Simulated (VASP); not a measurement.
**MgO: single point with PBE**

The system is MgO.

```xyz
4
Lattice="3.5209 0.0000 0.0000 -1.7605 3.0492 0.0000 0.0000 0.0000 4.0797" Properties=species:S:1:pos:R:3 pbc="T T T"
Mg    1.7605    1.0164    3.0598
Mg    0.0000    2.0328    1.0199
O     1.7605    1.0164    1.0199
O     0.0000    2.0328    3.0598
```

```
Program             : VASP 6.6.1
Task                : single point
Functional          : PBE
Potentials or basis : VASP PAW PBE potentials, release 64 (Mg, O)
Cutoff              : 600 eV
k mesh              : 9 × 9 × 6
Occupations         : gaussian, width 0.05 eV
Spin                : no spin polarisation
```

The pressure is 4.9 GPa. The band gap on the k mesh is 3.50 eV.

Stress tensor (GPa, compression positive):
```
 2.29  0.00  0.00
 0.00  2.29  0.00
 0.00  0.00 10.26
```

Levels at points of the mesh, in eV from the valence-band top:
```
           k point  band 6  band 7  band 8  band 9  band 10  band 11
(0.00, 0.00, 0.00)   -0.72   -0.72    0.00    3.50     9.71    12.41
(0.00, 0.00, 0.50)   -1.26   -1.26   -1.26    6.57     6.57    12.76
```

Wall time 32 s on 1 thread of Intel Xeon 8259CL, on a shared host, peak memory 0.19 GiB.

Caveat: the stress differs along the axes, from 2 to 10 GPa.
